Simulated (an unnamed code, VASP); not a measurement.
One calculation of BaTiO3, two programs

```
Ba Ti O
1.0
     3.96987    0.00000    0.00000
     0.00000    3.96987    0.00000
     0.00000    0.00000    3.93017
Ba Ti O
1 1 3
Direct
  0.50000 0.50000 0.50000
  0.00000 0.00000 0.00000
  0.50000 0.00000 0.00000
  0.00000 0.50000 0.00000
  0.00000 0.00000 0.50000
```

Change from the starting cell: strain along c alone, the other axes held, atoms relaxed: -1.0 %.

Alike in both runs: task single point; functional PBEsol; k mesh 8 × 8 × 8; occupations gaussian, width 0.02 eV; no spin polarisation.

|  | VASP | unnamed code |
| --- | --- | --- |
| version | VASP 6.6.1 | unnamed code |
| potentials or method | VASP PAW PBE potentials, release 64 (Ba_sv, Ti_sv, O) | scalar-relativistic, plane waves, PAW |
| plane-wave cutoff (eV) | 520 | 420 |
| valence electrons in the cell | 40 | 40 |

|  | VASP | unnamed code | unnamed code less VASP |
| --- | --- | --- | --- |
| gap on the k mesh at the Fermi level (eV) | 1.74 | 1.81 | +0.073 |
| least direct gap on the mesh (eV) | 1.85 | 1.88 | +0.030 |
| pressure (GPa) | 3.9 | 1.9 | -2.05 |
| traceless stress, the component that is largest in VASP (GPa) | 1.52 | 1.48 | -0.044 |

VASP's potentials were made for PBE, not for PBEsol.

Spin-orbit coupling is off throughout.

Run times:

|  | VASP | unnamed code |
| --- | --- | --- |
| wall time | not given | 9.2 s |
| run on | 1 core | 1 thread |
| processor | Intel Xeon 6975P-C (Granite Rapids) | Intel Xeon Platinum 8488C (Sapphire Rapids) |
| launch command | `mpirun -np 1 vasp_std > vasp.out` | `dft run input.yaml --threads 1 --pin off --max-ram 2560MiB --backend cpu --events-out ev --progress --plain --runs-dir out` |

Each time is that of a single run on a shared host, so it is rough. A run may also have computed things that aren't shown. The unnamed code was a development build. These times show the scale of the cost.
